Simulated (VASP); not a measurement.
# RaTe (F-43m) in VASP: single point with PBEsol

Aim: the single point of RaTe with PBEsol.

Program: VASP 6.6.1. These are calculated values, not measurements. Logs are shortened: lines on timing, memory, paths and dates and some standing lists are left out, and cuts for length are marked.

**1. The cell of the first run**

Symmetry: F-43m, No. 216, cubic system. The conventional cell has a = 7.915 Å, b = 7.915 Å, c = 7.915 Å, α = 90.00°, β = 90.00°, γ = 90.00°. Within 4.5 Å of Ra (site symmetry -43m) lie 4 Te at 3.43 Å. Te (site symmetry -43m) has 4 Ra at 3.43 Å within 4.5 Å.

**2. Single point, PBEsol**

The input, POSCAR:

```
RaTe
1.0
    0.0000000000      3.9576095471      3.9576095471
    3.9576095471      0.0000000000      3.9576095471
    3.9576095471      3.9576095471      0.0000000000
Ra Te
1 1
Direct
    0.0000000000      0.0000000000      0.0000000000
    0.2500000000      0.2500000000      0.2500000000
```

The input, INCAR.step1:

```
PREC = Accurate
ENCUT = 520
EDIFF = 1E-6
ISMEAR = 0
SIGMA = 0.05
LREAL = F
LASPH = T
NELM = 100
ALGO = Normal
ISIF = 2
LWAVE = F
LCHARG = T
GGA = PS
NBANDS = 15
```

The input, KPOINTS.step1:

```
regular mesh
0
Gamma
  8 8 8
```

The input, INCAR.step2:

```
PREC = Accurate
ENCUT = 520
EDIFF = 1E-6
ISMEAR = -5
SIGMA = 0.05
LREAL = F
LASPH = T
NELM = 100
ALGO = Normal
ISIF = 2
LWAVE = F
LCHARG = F
GGA = PS
LORBIT = 10
NBANDS = 15
NEDOS = 1001
ICHARG = 11
```

The input, KPOINTS.step2:

```
regular mesh
0
Gamma
  12 12 12
```

Potentials or basis: VASP PAW PBE potentials, release 64 (Ra_sv, Te).

Launch:

```sh
cat potpaw_PBE.64/Ra_sv/POTCAR potpaw_PBE.64/Te/POTCAR > POTCAR
cp INCAR.step1 INCAR
cp KPOINTS.step1 KPOINTS
mpirun -np 1 vasp_std > vasp.out
cp INCAR.step2 INCAR
cp KPOINTS.step2 KPOINTS
mpirun -np 1 vasp_std > vasp.out
```

OUTCAR:

```text
PREC = Accurate
   ENCUT = 520
   EDIFF = 1E-6
   ISMEAR = -5
   LREAL = F
   LASPH = T
   NELM = 100
   ISIF = 2
   GGA = PS
   LORBIT = 10
   ICHARG = 11

 ion  position               nearest neighbor table
   1  0.000  0.000  0.000-   2 3.43   2 3.43   2 3.43   2 3.43
   2  0.250  0.250  0.250-   1 3.43   1 3.43   1 3.43   1 3.43

  LATTYP: Found a face centered cubic cell.
 ALAT       =     7.9152190942

  Lattice vectors:

 A1 = (   0.0000000000,   3.9576095471,   3.9576095471)
 A2 = (   3.9576095471,   0.0000000000,   3.9576095471)
 A3 = (   3.9576095471,   3.9576095471,   0.0000000000)

Analysis of symmetry for initial positions (statically):
=====================================================================
 Subroutine PRICEL returns:
 Original cell was already a primitive cell.

 Routine SETGRP: Setting up the symmetry group for a
 face centered cubic supercell.

 Subroutine GETGRP returns: Found 24 space group operations
 (whereof 24 operations were pure point group operations)
 out of a pool of 48 trial point group operations.

The static configuration has the point symmetry T_d .

Analysis of symmetry for dynamics (positions and initial velocities):
=====================================================================
 Subroutine PRICEL returns:
 Original cell was already a primitive cell.

 Routine SETGRP: Setting up the symmetry group for a
 face centered cubic supercell.

 Subroutine GETGRP returns: Found 24 space group operations
 (whereof 24 operations were pure point group operations)
 out of a pool of 48 trial point group operations.

The dynamic configuration has the point symmetry T_d .

 Subroutine INISYM returns: Found 24 space group operations
 (whereof 24 operations are pure point group operations),
 and found     1 'primitive' translations

----------------------------------------------------------------------------------------

                                     Primitive cell

  volume of cell :     123.9735

  direct lattice vectors                    reciprocal lattice vectors
     0.000000000  3.957609547  3.957609547    -0.126338891  0.126338891  0.126338891
     3.957609547  0.000000000  3.957609547     0.126338891 -0.126338891  0.126338891
     3.957609547  3.957609547  0.000000000     0.126338891  0.126338891 -0.126338891

  length of vectors
     5.596905096  5.596905096  5.596905096     0.218825378  0.218825378  0.218825378

  position of ions in fractional coordinates (direct lattice)
     0.000000000  0.000000000  0.000000000
     0.250000000  0.250000000  0.250000000

  ion indices of the primitive-cell ions
   primitive index   ion index
                 1           1
                 2           2

----------------------------------------------------------------------------------------

 KPOINTS: regular mesh

Automatic generation of k-mesh.
 Grid dimensions read from file:
 generate k-points for:   12   12   12

 Generating k-lattice:

  Cartesian coordinates                     Fractional coordinates (reciprocal lattice)
    -0.010528241  0.010528241  0.010528241     0.083333333  0.000000000  0.000000000
     0.010528241 -0.010528241  0.010528241     0.000000000  0.083333333  0.000000000
     0.010528241  0.010528241 -0.010528241     0.000000000  0.000000000  0.083333333

  Length of vectors
     0.018235448  0.018235448  0.018235448

  Shift w.r.t. Gamma in fractional coordinates (k-lattice)
     0.000000000  0.000000000  0.000000000

 TETIRR: Found    247 inequivalent tetrahedra from    10368

 Subroutine IBZKPT returns following result:
 ===========================================

 Found     72 irreducible k-points:

 Following reciprocal coordinates:
            Coordinates               Weight
  0.000000  0.000000  0.000000      1.000000
  0.083333  0.000000  0.000000      8.000000
  0.166667  0.000000  0.000000      8.000000
  0.250000  0.000000  0.000000      8.000000
  0.333333  0.000000  0.000000      8.000000
  0.416667  0.000000  0.000000      8.000000
[... 16 lines left out ...]
  0.500000  0.166667  0.000000     24.000000
 -0.416667  0.166667  0.000000     24.000000
 [... further k-points ...]
   k-points           NKPTS =     72   k-points in BZ     NKDIM =     72   number of bands    NBANDS=     15
   number of dos      NEDOS =   1001   number of ions     NIONS =      2
   total plane-waves  NPLWV =  74088
   dimension x,y,z NGX =    42 NGY =   42 NGZ =   42
   dimension x,y,z NGXF=    84 NGYF=   84 NGZF=   84
   ions per type =               1   1
   NGX,Y,Z   is equivalent  to a cutoff of  12.48, 12.48, 12.48 a.u.
   NGXF,Y,Z  is equivalent  to a cutoff of  24.95, 24.95, 24.95 a.u.
 SYSTEM =  unknown system
   PREC   = accura    normal or accurate (medium, high low for compatibility)
   ISTART =      0    job   : 0-new  1-cont  2-samecut
   ICHARG =     11    charge: 1-file 2-atom 10-const
   ISPIN  =      1    spin polarized calculation?
   LNONCOLLINEAR =      F non collinear calculations
   LSORBIT =      F    spin-orbit coupling
   LASPH  =      T    aspherical Exc in radial PAW
   ENCUT  =  520.0 eV  38.22 Ry    6.18 a.u.  10.41 10.41 10.41*2*pi/ulx,y,z
   NELM   =    100;   NELMIN=  2; NELMDL=  0     # of ELM steps
   EDIFF  = 0.1E-05   stopping-criterion for ELM
   LREAL  =      F    real-space projection
   EDIFFG = 0.1E-04   stopping-criterion for IOM
   NSW    =      0    number of steps for IOM
   IBRION =     -1    ionic relax: 0-MD 1-quasi-New 2-CG
   NFREE  =      0    steps in history (QN), initial steepest desc. (CG)
   ISIF   =      2    stress and relaxation
   ISYM   =      2    0-nonsym 1-usesym 2-fastsym
   POTIM  = 0.5000    time-step for ionic-motion
   TEBEG  =    0.0;   TEEND  =   0.0 temperature during run
   PSTRESS=    0.0 pullay stress
   NELECT =      16.0000    total number of electrons
   NUPDOWN=      -1.0000    fix difference up-down
   EMIN   =  10.00;   EMAX   =-10.00  energy-range for DOS
   EFERMI =   0.00;   METHOD = LEGACY
   ISMEAR =    -5;   SIGMA  =   0.05  broadening in eV -4-tet -1-fermi 0-gaus
   EFERMI_NEDOS =   21; number of points for ismear=-14 and -15
   IALGO  =     38    algorithm
   IMIX   =      4    mixing-type and parameters
     AMIX     =   0.40;   BMIX     =  1.00
     AMIX_MAG =   1.60;   BMIX_MAG =  1.00
  volume/ion in A,a.u.               =      61.99       418.31
  Fermi-wavevector in a.u.,A,eV,Ry     =   0.827317  1.563402  9.312551  0.684453
  Thomas-Fermi vector in A             =   1.939500
   LORBIT       =     10    0 simple, 1 ext, 2 COOP (PROOUT), +10 PAW based schemes
   GGA     = PS    functional components
   LHFCALC =     F    Hartree Fock is set to
   AEXX    =    0.0000 exact exchange contribution
   IVDW    =     0    specifies the selected vdW correction
   LEPSILON=     F    determine dielectric tensor
   LRPA    =     F    only Hartree local field effects (RPA)
 non-spin polarized calculation
 Fermi weights with tetrahedron method with Bloechl corrections
  energy-cutoff  :      520.00
  volume of cell :      123.97
 maximum number of plane-waves:      3383
 NGX is ok and might be reduce to    42

 number of electron      16.0000001 magnetization

 Free energy of the ion-electron system (eV)
  ---------------------------------------------------
  ext. energy  EPLUGINS =         0.00000000
  ---------------------------------------------------
  free energy    TOTEN  =        -7.77866015 eV

  energy without entropy =       -7.77866015  energy(sigma->0) =       -7.77866015

 E-fermi :   0.6666     XC(G=0):  -6.9705

 val. band max:        0.6603889673   @ k =  -0.2500   0.5000   0.2500
 cond. band min:       2.6920657221   @ k =   0.0000   0.0000   0.0000
 fundamental gap:      2.0316767548
 Fermi energy:         0.6666158048

 k-point     1 :       0.0000    0.0000    0.0000
  band No.  band energies     occupation
      1     -28.1330      2.00000
      2      -9.8739      2.00000
      3      -9.8739      2.00000
      4      -9.8739      2.00000
      5      -8.2345      2.00000
      6       0.1204      2.00000
      7       0.1204      2.00000
      8       0.1204      2.00000
      9       2.6921      0.00000
     10       5.0470      0.00000
     11       5.0470      0.00000
     12       6.6305      0.00000
     13       6.6305      0.00000
     14       6.6305      0.00000
     15       8.8572      0.00000

 k-point     2 :       0.0833    0.0000    0.0000
  band No.  band energies     occupation
      1     -28.1328      2.00000
      2      -9.9066      2.00000
      3      -9.8756      2.00000
      4      -9.8756      2.00000
      5      -8.1933      2.00000
      6       0.0683      2.00000
      7       0.1356      2.00000
      8       0.1356      2.00000
      9       2.8533      0.00000
     10       4.9810      0.00000
     11       4.9810      0.00000
     12       6.5545      0.00000
     13       6.7934      0.00000
     14       6.7934      0.00000
     15       8.2857      0.00000
[... 365 lines left out ...]
      3      -9.9258      2.00000
      4      -9.9072      2.00000
      5      -7.6878      2.00000
      6      -0.1836      2.00000
      7       0.3046      2.00000
      8       0.4097      2.00000
      9       4.1567      0.00000
     10       4.6889      0.00000
     11       5.2795      0.00000
     12       5.4796      0.00000
     13       6.2518      0.00000
     14       6.9023      0.00000
     15       7.7384      0.00000

 k-point    24 :      -0.4167    0.1667    0.0000
  band No.  band energies     occupation
      1     -28.1303      2.00000
      2     -10.2602      2.00000
      3      -9.9307      2.00000
      4      -9.9042      2.00000
      5      -7.6809      2.00000
      6      -0.1435      2.00000
      7       0.2823      2.00000
      8       0.3934      2.00000
      9       4.1802      0.00000
     10       4.8306      0.00000
     11       4.9751      0.00000
     12       5.5186      0.00000
     13       6.5615      0.00000
     14       6.6412      0.00000
     15       7.8185      0.00000

 [... further k-points ...]

------------------------ aborting loop because EDIFF is reached ----------------------------------------

  FORCE on cell =-STRESS in cart. coord.  units (eV):
  Direction    XX          YY          ZZ          XY          YZ          ZX
  --------------------------------------------------------------------------------------
  -------------------------------------------------------------------------------------
  Total        0.0070440      0.0070440      0.0070440      0.0000000     -0.0000000      0.0000000
  in kB        0.0910338      0.0910338      0.0910338      0.0000000     -0.0000000      0.0000000
  external PRESSURE =       0.0910338 kB  Pullay stress =       0.0000000 kB

 VOLUME and BASIS-vectors are now :
 -----------------------------------------------------------------------------
  energy-cutoff  :      520.00
  volume of cell :      123.97
      direct lattice vectors                 reciprocal lattice vectors
     0.000000000  3.957609547  3.957609547    -0.126338891  0.126338891  0.126338891
     3.957609547  0.000000000  3.957609547     0.126338891 -0.126338891  0.126338891
     3.957609547  3.957609547  0.000000000     0.126338891  0.126338891 -0.126338891

 POSITION                                       TOTAL-FORCE (eV/Angst)
 -----------------------------------------------------------------------------------
      0.00000      0.00000      0.00000         0.000000      0.000000      0.000000
      1.97880      1.97880      1.97880        -0.000000     -0.000000     -0.000000
 -----------------------------------------------------------------------------------
    total drift:                                0.000000      0.000000      0.000000

  FREE ENERGIE OF THE ION-ELECTRON SYSTEM (eV)
  ---------------------------------------------------
  free  energy   TOTEN  =        -7.7786601503 eV

  energy  without entropy=       -7.7786601503  energy(sigma->0) =       -7.77866015

 total charge

# of ion       s       p       d       f       tot
--------------------------------------------------
    1        1.986   5.252   0.187   0.024   7.449
    2        1.345   2.121   0.003   0.000   3.469
--------------------------------------------------
tot          3.330   7.374   0.189   0.024  10.917
```

Run time: 2.6 min. Hardware: 1 thread of Intel Xeon Platinum 8488C (Sapphire Rapids), shared host; peak memory 0.36 GiB.

Results:

```
Valence electrons inside the program's atomic spheres : Ra 7.45; Te 3.47
```

Caveat: the PAW data sets were made with another functional, which shifts forces and pressure a little; spin-orbit coupling is left out, which moves the levels of the heavy elements.
